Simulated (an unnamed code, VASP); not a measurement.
**One calculation of CdHg2Se3, two programs**

```
CELL_PARAMETERS angstrom
4.41508 0.00000 0.00000
-2.20754 3.82357 0.00000
0.00000 0.00000 10.79595
ATOMIC_POSITIONS crystal
Cd 0.00000 0.00000 0.00092
Hg 0.66667 0.33333 0.66758
Hg 0.33333 0.66667 0.33223
Se 0.00000 0.00000 0.75166
Se 0.66667 0.33333 0.41680
Se 0.33333 0.66667 0.08080
```

Alike in both runs: functional PBE; k mesh 12 × 12 × 4; occupations fermi-dirac, width 0.15 eV; no spin polarisation.

The unnamed code relaxed the structure, and its values are those at the end. VASP's run is a single point on that final structure, the one shown.

|  | VASP | unnamed code |
| --- | --- | --- |
| version | VASP 6.6.1 | unnamed code |
| potentials or method | VASP PAW PBE potentials, release 64 (Cd, Hg, Se) | scalar-relativistic, plane waves, PAW |
| plane-wave cutoff (eV) | 500 | 420 |
| valence electrons in the cell | 54 | 108 |

|  | VASP | unnamed code | unnamed code less VASP |
| --- | --- | --- | --- |
| gap on the k mesh at the Fermi level (eV) | none | none | - |
| pressure (GPa) | 0.2 | 0.0 | -0.21 |

A gap of «none» marks a metal or a gap that the smearing closes. With one functional, cell and mesh, what is left measures potentials, basis and numerics. VASP's potentials hold 54 valence electrons a cell and the unnamed code's 108, so a difference there can come from the potentials and not from the codes.

Spin-orbit coupling is off throughout.

How long it took:

|  | unnamed code | VASP |
| --- | --- | --- |
| wall time | 55 s | not given |
| run on | 4 threads | 1 core |
| processor | Arm Neoverse V2 | virtual AMD Turin |
| launch command | `dft run input.yaml --threads 4 --pin off --max-ram 8192MiB --backend cpu --events-out ev --progress --plain --runs-dir out` | `mpirun -np 1 vasp_std > vasp.out` |

Each time is that of a single run on a shared host, so it is rough. The unnamed code's time covers its whole relaxation, of 3 steps. The unnamed code was a development build.
